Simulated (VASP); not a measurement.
# BAs in VASP: further runs

Aim: see how the results for BAs move with the level of theory and the settings. Levels: PBE, r2SCAN. Tasks: single point.

Everything below comes from runs of VASP 6.6.1. Logs are shortened: lines on timing, memory, paths and dates and some standing lists are left out, and cuts for length are marked.

**1. The cell of the first run**

The cell holds a slab with vacuum, 2 atoms: a = 3.467 Å, b = 3.391 Å, c = 24.600 Å, α = 90.00°, β = 90.00°, γ = 120.74°.

**2. Single point, PBE (uniaxial x strain +3.0%)**

The input, INCAR:

```
SYSTEM = BAs
ALGO     = Normal         ! electronic algorithm
DIPOL    = 0.5 0.5 0.333
EDIFF    = 1E-6           ! SCF threshold, eV
ENCUT    = 420            ! plane-wave cutoff, eV
GGA      = PE             ! functional
GGA_COMPAT= .False.      
IDIPOL   = 3            
ISIF     = 2              ! what is computed and relaxed
ISMEAR   = -1             ! smearing method
LASPH    = .True.         ! aspherical terms in the spheres
LCHARG   = .True.         ! write CHGCAR
LDIPOL   = .True.       
LELF     = .True.         ! ELF
LREAL    = .False.        ! projectors in reciprocal space
LVACPOTAV= .True.       
LVHAR    = .True.       
LWAVE    = .False.        ! write WAVECAR
NBANDS   = 11             ! bands
NELM     = 120            ! most SCF steps
NELMDL   = -8           
PREC     = Accurate       ! precision mode
SIGMA    = 0.02           ! smearing width, eV
```

The input, KPOINTS:

```
k-points
0
Gamma
  12 12 1
  0 0 0
```

The input, POSCAR:

```
BAs
1.0
    3.4666808491      0.0000000000      0.0000000000
   -1.7333404245      2.9147899827      0.0000000000
    0.0000000000      0.0000000000     24.6000000000
B As
1 1
Direct
    0.3321944571      0.6643889142      0.3333333333
    0.6678055429      0.3356110858      0.3333333333
```

Potentials or basis: VASP PAW PBE potentials, release 64 (B, As).

Started as:

```
> cat potpaw_PBE.64/B/POTCAR potpaw_PBE.64/As/POTCAR > POTCAR
> mpirun -np 1 vasp_std > vasp.out
```

OUTCAR:

```text
SYSTEM = BAs
   EDIFF = 1E-6
   ENCUT = 420
   GGA = PE
   ISIF = 2
   ISMEAR = -1
   LASPH = .True.
   LREAL = .False.
   NELM = 120
   NELMDL = -8
   PREC = Accurate

 ion  position               nearest neighbor table
   1  0.332  0.664  0.333-   2 1.96   2 1.98   2 1.98
   2  0.668  0.336  0.333-   1 1.96   1 1.98   1 1.98

  Warning from LATTYP: Monoclinic adjustment (A1->A3, A2->A1, A3->A2)!
  LATTYP: Found a base centered orthorhombic cell.
 ALAT       =     3.4666808491
 B/A-ratio  =     1.6816027258
 C/A-ratio  =     7.0961248153

  Lattice vectors:

 A1 = (   1.7333404245,  -2.9147899827,   0.0000000000)
 A2 = (   1.7333404246,   2.9147899827,   0.0000000000)
 A3 = (   0.0000000000,   0.0000000000,  24.6000000000)

Analysis of symmetry for initial positions (statically):
=====================================================================
 Subroutine PRICEL returns:
 Original cell was already a primitive cell.

 Routine SETGRP: Setting up the symmetry group for a
 base centered orthorhombic supercell.

 Subroutine GETGRP returns: Found  4 space group operations
 (whereof  2 operations were pure point group operations)
 out of a pool of  8 trial point group operations.

The static configuration has the point symmetry C_1h.
 The point group associated with its full space group is C_2v.

Analysis of symmetry for dynamics (positions and initial velocities):
=====================================================================
 Subroutine PRICEL returns:
 Original cell was already a primitive cell.

 Routine SETGRP: Setting up the symmetry group for a
 base centered orthorhombic supercell.

 Subroutine GETGRP returns: Found  4 space group operations
 (whereof  2 operations were pure point group operations)
 out of a pool of  8 trial point group operations.

The dynamic configuration has the point symmetry C_1h.
 The point group associated with its full space group is C_2v.

 Subroutine INISYM returns: Found  4 space group operations
 (whereof  2 operations are pure point group operations),
 and found     1 'primitive' translations

----------------------------------------------------------------------------------------

                                     Primitive cell

  volume of cell :     248.5743

  direct lattice vectors                    reciprocal lattice vectors
     3.466680849  0.000000000  0.000000000     0.288460358  0.171538945  0.000000000
    -1.733340424  2.914789983  0.000000000     0.000000000  0.343077891  0.000000000
     0.000000000  0.000000000 24.600000000     0.000000000  0.000000000  0.040650407

  length of vectors
     3.466680849  3.391234240 24.600000000     0.335611365  0.343077891  0.040650407

  position of ions in fractional coordinates (direct lattice)
     0.332194457  0.664388914  0.333333333
     0.667805543  0.335611086  0.333333333

  ion indices of the primitive-cell ions
   primitive index   ion index
                 1           1
                 2           2

----------------------------------------------------------------------------------------

 KPOINTS: k-points

Automatic generation of k-mesh.
 Grid dimensions read from file:
 generate k-points for:   12   12    1

 Generating k-lattice:

  Cartesian coordinates                     Fractional coordinates (reciprocal lattice)
     0.024038363  0.014294912  0.000000000     0.083333333  0.000000000  0.000000000
     0.000000000  0.028589824  0.000000000     0.000000000  0.083333333  0.000000000
     0.000000000  0.000000000  0.040650407     0.000000000  0.000000000  1.000000000

  Length of vectors
     0.027967614  0.028589824  0.040650407

  Shift w.r.t. Gamma in fractional coordinates (k-lattice)
     0.000000000  0.000000000  0.000000000

 Subroutine IBZKPT returns following result:
 ===========================================

 Found     43 irreducible k-points:

 Following reciprocal coordinates:
            Coordinates               Weight
  0.000000  0.000000  0.000000      1.000000
  0.083333 -0.000000  0.000000      4.000000
  0.166667  0.000000  0.000000      4.000000
  0.250000  0.000000  0.000000      4.000000
  0.333333  0.000000  0.000000      4.000000
  0.416667  0.000000  0.000000      4.000000
[... 16 lines left out ...]
  0.333333  0.166667  0.000000      4.000000
  0.416667  0.166667  0.000000      4.000000
 [... further k-points ...]
   k-points           NKPTS =     43   k-points in BZ     NKDIM =     43   number of bands    NBANDS=     11
   number of dos      NEDOS =    301   number of ions     NIONS =      2
   total plane-waves  NPLWV =  96768
   dimension x,y,z NGX =    24 NGY =   24 NGZ =  168
   dimension x,y,z NGXF=    48 NGYF=   48 NGZF=  336
   ions per type =               1   1
   NGX,Y,Z   is equivalent  to a cutoff of  11.51, 11.77, 11.35 a.u.
   NGXF,Y,Z  is equivalent  to a cutoff of  23.02, 23.53, 22.71 a.u.
 SYSTEM =  BAs
   PREC   = accura    normal or accurate (medium, high low for compatibility)
   ISTART =      0    job   : 0-new  1-cont  2-samecut
   ICHARG =      2    charge: 1-file 2-atom 10-const
   ISPIN  =      1    spin polarized calculation?
   LNONCOLLINEAR =      F non collinear calculations
   LSORBIT =      F    spin-orbit coupling
   LASPH  =      T    aspherical Exc in radial PAW
   ENCUT  =  420.0 eV  30.87 Ry    5.56 a.u.   5.79  5.67 41.11*2*pi/ulx,y,z
   NELM   =    120;   NELMIN=  2; NELMDL= -8     # of ELM steps
   EDIFF  = 0.1E-05   stopping-criterion for ELM
   LREAL  =      F    real-space projection
   EDIFFG = 0.1E-04   stopping-criterion for IOM
   NSW    =      0    number of steps for IOM
   IBRION =     -1    ionic relax: 0-MD 1-quasi-New 2-CG
   NFREE  =      0    steps in history (QN), initial steepest desc. (CG)
   ISIF   =      2    stress and relaxation
   ISYM   =      2    0-nonsym 1-usesym 2-fastsym
   POTIM  = 0.5000    time-step for ionic-motion
   TEBEG  =    0.0;   TEEND  =   0.0 temperature during run
   PSTRESS=    0.0 pullay stress
   NELECT =       8.0000    total number of electrons
   NUPDOWN=      -1.0000    fix difference up-down
   EMIN   =  10.00;   EMAX   =-10.00  energy-range for DOS
   EFERMI =   0.00;   METHOD = LEGACY
   ISMEAR =    -1;   SIGMA  =   0.02  broadening in eV -4-tet -1-fermi 0-gaus
   EFERMI_NEDOS =   21; number of points for ismear=-14 and -15
   IALGO  =     38    algorithm
   IMIX   =      4    mixing-type and parameters
     AMIX     =   0.40;   BMIX     =  1.00
     AMIX_MAG =   1.60;   BMIX_MAG =  1.00
  volume/ion in A,a.u.               =     124.29       838.73
  Fermi-wavevector in a.u.,A,eV,Ry     =   0.520738  0.984052  3.689468  0.271168
  Thomas-Fermi vector in A             =   1.538734
   LORBIT       =      0    0 simple, 1 ext, 2 COOP (PROOUT), +10 PAW based schemes
   GGA     = PE    functional components
   LHFCALC =     F    Hartree Fock is set to
   AEXX    =    0.0000 exact exchange contribution
   IVDW    =     0    specifies the selected vdW correction
   LEPSILON=     F    determine dielectric tensor
   LRPA    =     F    only Hartree local field effects (RPA)
 non-spin polarized calculation
  energy-cutoff  :      420.00
  volume of cell :      248.57
 maximum number of plane-waves:      4889
   NGX = 11   NGY = 11   NGZ = 83

 dipolmoment           0.000000      0.000000     -0.000000 electrons x Angstroem

 number of electron       7.9999999 magnetization

 dipolmoment           0.000000      0.000000      0.000002 electrons x Angstroem

 Free energy of the ion-electron system (eV)
  ---------------------------------------------------
  ext. energy  EPLUGINS =         0.00000000
  ---------------------------------------------------
  free energy    TOTEN  =       -10.62571401 eV

  energy without entropy =      -10.62571401  energy(sigma->0) =      -10.62571401

 E-fermi :  -3.3796     XC(G=0):  -1.7528

 val. band max:       -3.7693973938   @ k =   0.3333   0.3333   0.0000
 cond. band min:      -2.9875224297   @ k =   0.3333   0.3333   0.0000
 fundamental gap:      0.7818749641
 Fermi energy:        -3.3795705689

 k-point     1 :       0.0000    0.0000    0.0000
  band No.  band energies     occupation
      1     -17.4338      2.00000
      2      -7.5708      2.00000
      3      -5.4391      2.00000
      4      -5.1855      2.00000
      5      -0.4376      0.00000
      6      -0.0424      0.00000
      7       0.8511      0.00000
      8       0.9207      0.00000
      9       1.1483      0.00000
     10       1.2461      0.00000
     11       1.8089      0.00000

 k-point     2 :       0.0833   -0.0000    0.0000
  band No.  band energies     occupation
      1     -17.3416      2.00000
      2      -7.4662      2.00000
      3      -6.0328      2.00000
      4      -5.4307      2.00000
      5      -0.1284      0.00000
      6       0.0888      0.00000
      7       1.0339      0.00000
      8       1.0364      0.00000
      9       1.3631      0.00000
     10       1.5051      0.00000
     11       1.9219      0.00000

 k-point     3 :       0.1667    0.0000    0.0000
  band No.  band energies     occupation
      1     -17.0687      2.00000
      2      -7.3877      2.00000
      3      -7.1556      2.00000
      4      -5.8999      2.00000
      5      -0.1523      0.00000
      6       0.3970      0.00000
      7       1.3600      0.00000
      8       1.7120      0.00000
      9       1.9944      0.00000
     10       2.0906      0.00000
     11       2.3698      0.00000
[... 267 lines left out ...]
 k-point    23 :       0.3333    0.1667    0.0000
  band No.  band energies     occupation
      1     -15.2160      2.00000
      2     -11.3431      2.00000
      3      -8.3434      2.00000
      4      -4.9062      2.00000
      5      -1.9204      0.00000
      6       0.7479      0.00000
      7       3.0764      0.00000
      8       3.5926      0.00000
      9       4.1560      0.00000
     10       4.6025      0.00000
     11       4.6045      0.00000

 k-point    24 :       0.4167    0.1667    0.0000
  band No.  band energies     occupation
      1     -14.9655      2.00000
      2     -11.7235      2.00000
      3      -8.4865      2.00000
      4      -4.4969      2.00000
      5      -2.4499      0.00000
      6       0.7306      0.00000
      7       3.6029      0.00000
      8       3.8339      0.00000
      9       4.5457      0.00000
     10       5.4245      0.00000
     11       5.7263      0.00000

 [... further k-points ...]
[... 5 lines left out ...]
  --------------------------------------------------------------------------------------
  -------------------------------------------------------------------------------------
  Total       -1.5433608      0.1144267     -0.0059497      0.0000000      0.0000000      0.0000000
  in kB       -9.9476803      0.7375331     -0.0383487      0.0000000      0.0000000      0.0000000
  external PRESSURE =      -3.0828319 kB  Pullay stress =       0.0000000 kB

 VOLUME and BASIS-vectors are now :
 -----------------------------------------------------------------------------
  energy-cutoff  :      420.00
  volume of cell :      248.57
      direct lattice vectors                 reciprocal lattice vectors
     3.466680849  0.000000000  0.000000000     0.288460358  0.171538945  0.000000000
    -1.733340424  2.914789983  0.000000000     0.000000000  0.343077891  0.000000000
     0.000000000  0.000000000 24.600000000     0.000000000  0.000000000  0.040650407

 POSITION                                       TOTAL-FORCE (eV/Angst)
 -----------------------------------------------------------------------------------
      0.00000      1.93655      8.20000        -0.000000     -0.024509      0.000000
      1.73334      0.97824      8.20000         0.000000      0.024509      0.000000
 -----------------------------------------------------------------------------------
    total drift:                                0.000001     -0.000001      0.000014

  FREE ENERGIE OF THE ION-ELECTRON SYSTEM (eV)
  ---------------------------------------------------
  free  energy   TOTEN  =       -10.6257140105 eV

  energy  without entropy=      -10.6257140104  energy(sigma->0) =      -10.62571401

 vacuum level on the upper side and lower side of the slab         1.181         1.181
```

Run time: 1.7 min. Hardware: 1 thread of Intel Xeon 8481C, shared host; peak memory 0.34 GiB.

What came out:

```yaml
Free_energy: -10.6257 eV
Largest_force: 0.025 eV/Å
Band_gap_on_the_k_mesh: 0.78 eV
```

Forces on the atoms (eV/Å):
```
B    0.000 -0.025  0.000
As   0.000  0.025  0.000
```

Levels at points of the mesh, in eV from the valence-band top:
```
           k point  band 1  band 2  band 3  band 4  band 5  band 6  band 7  band 8  band 9
(0.00, 0.00, 0.00)  -13.66   -3.80   -1.67   -1.42    3.33    3.73    4.62    4.69    4.92
(0.50, 0.00, 0.00)  -11.40   -8.12   -3.42   -1.05    1.44    2.58    7.39    8.00    8.47
(0.00, 0.50, 0.00)  -11.22   -8.08   -3.77   -0.89    1.49    2.01    7.58    8.18    8.44
```

Caveat: the cell differs from its parent crystal (uniaxial x strain +3.0%); semilocal functionals underestimate gaps, and a narrow one can read as zero.

**3. Single point, r2SCAN (strain +3.0%)**

The input, POSCAR:

```
BAs
1.0
    3.4666808491      0.0000000000      0.0000000000
   -1.7333404245      3.0022336822      0.0000000000
    0.0000000000      0.0000000000     24.6000000000
B As
1 1
Direct
    0.3333333333      0.6666666667      0.3333333333
    0.6666666667      0.3333333333      0.3333333333
```

The input, INCAR.step1:

```
PREC = Accurate
ENCUT = 460
ISMEAR = 0
SIGMA = 0.01
LREAL = F
LASPH = T
NELM = 120
LDIPOL = T
IDIPOL = 3
DIPOL = 0.5 0.5 0.333
NBANDS = 11
GGA = PE
ALGO = Normal
EDIFF = 1E-5
LWAVE = T
LCHARG = F
GGA_COMPAT = F
NELMDL = -8
```

The input, INCAR.step2:

```
PREC = Accurate
ENCUT = 460
EDIFF = 1E-6
ISMEAR = 0
SIGMA = 0.01
LREAL = F
LASPH = T
NELM = 120
ALGO = Normal
ISIF = 2
LWAVE = F
LCHARG = F
LDIPOL = T
IDIPOL = 3
DIPOL = 0.5 0.5 0.333
METAGGA = R2SCAN
LMIXTAU = T
NBANDS = 11
ISTART = 1
GGA_COMPAT = F
```

The input, KPOINTS:

```
Automatic mesh
0
Gamma
  12 12 1
```

Potentials or basis: VASP PAW PBE potentials, release 64 (B, As).

Started as:

```
> cat potpaw_PBE.64/B/POTCAR potpaw_PBE.64/As/POTCAR > POTCAR
> cp INCAR.step1 INCAR
> mpirun -np 1 vasp_std > vasp.out
> cp INCAR.step2 INCAR
> mpirun -np 1 vasp_std > vasp.out
```

Run time: 2.2 min. Hardware: 1 thread of Intel Xeon (Emerald Rapids), shared host; peak memory 0.37 GiB.

It converged, with:

```
Free energy            : -21.3331 eV
Band gap on the k mesh : 1.04 eV
```

Levels at points of the mesh, in eV from the valence-band top:
```csv
k point,band 1,band 2,band 3,band 4,band 5,band 6,band 7,band 8,band 9
"(0.00, 0.00, 0.00)",-14.07,-3.78,-1.62,-1.62,3.30,4.35,4.89,4.89,5.25
"(0.50, 0.00, 0.00)",-11.70,-8.38,-3.64,-0.95,1.70,2.52,8.03,8.65,9.02
```

Caveat: the cell differs from its parent crystal (strain +3.0%); the PAW data sets were made with another functional, which shifts forces and pressure a little.

**4. Single point, PBE (strain +5.0%)**

The input, INCAR:

```
SYSTEM = BAs
ALGO = Normal
DIPOL = 0.5 0.5 0.333
EDIFF = 1E-6
ENCUT = 420
GGA = PE
GGA_COMPAT = .False.
IDIPOL = 3
ISIF = 2
ISMEAR = -1
LASPH = .True.
LCHARG = .False.
LDIPOL = .True.
LREAL = .False.
LWAVE = .False.
NBANDS = 11
NELM = 120
NELMDL = -8
PREC = Accurate
SIGMA = 0.02
```

The input, KPOINTS:

```
k-points
0
Gamma
  12 12 1
  0 0 0
```

The input, POSCAR:

```
BAs
1.0
    3.5339950404      0.0000000000      0.0000000000
   -1.7669975202      3.0605294818      0.0000000000
    0.0000000000      0.0000000000     24.6000000000
B As
1 1
Direct
    0.3333333333      0.6666666667      0.3333333333
    0.6666666667      0.3333333333      0.3333333333
```

Started as:

```
> cat potpaw_PBE.64/B/POTCAR potpaw_PBE.64/As/POTCAR > POTCAR
> mpirun -np 1 vasp_std > vasp.out
```

Run time: 54 s. Hardware: 1 thread of Intel Xeon (Emerald Rapids), shared host; peak memory 0.3 GiB.

Results (log left out):

```
Free energy            : -10.4865 eV
Band gap on the k mesh : 0.82 eV
```

Levels at points of the mesh, in eV from the valence-band top:
```tsv
k point	band 1	band 2	band 3	band 4	band 5	band 6	band 7	band 8
(0.00, 0.00, 0.00)	-13.16	-3.41	-1.61	-1.61	2.26	3.88	4.39	4.39
(0.50, 0.00, 0.00)	-11.11	-7.76	-3.40	-0.88	1.46	1.99	7.34	7.95
```

Caveat: the cell differs from its parent crystal (strain +5.0%).

**5. Summary**

```csv
level,cell,cutoff (eV),smearing,gap on the mesh (eV)
PBE,"a = 3.467, b = 3.391, c = 24.600 Å, angles 90.0, 90.0, 120.7°, 2 atoms, atomic positions A",420,fermi-dirac 0.02 eV,0.78
r2SCAN,"a = 3.467, b = 3.467, c = 24.600 Å, angles 90.0, 90.0, 120.0°, 2 atoms, atomic positions B",460,gaussian 0.01 eV,1.04
PBE,"a = 3.534, b = 3.534, c = 24.600 Å, angles 90.0, 90.0, 120.0°, 2 atoms, atomic positions B",420,fermi-dirac 0.02 eV,0.82
```

Alike in all rows: task single point; potentials or basis VASP PAW PBE potentials, release 64 (B, As); no spin polarisation; k mesh 12 × 12 × 1.

Caveats: semilocal functionals underestimate gaps, and a narrow one can read as zero (at least some runs); the PAW data sets were made with another functional, which shifts forces and pressure a little (at least some runs).

Total energies depend on the potentials used, so only differences within one code and one set of settings carry meaning.
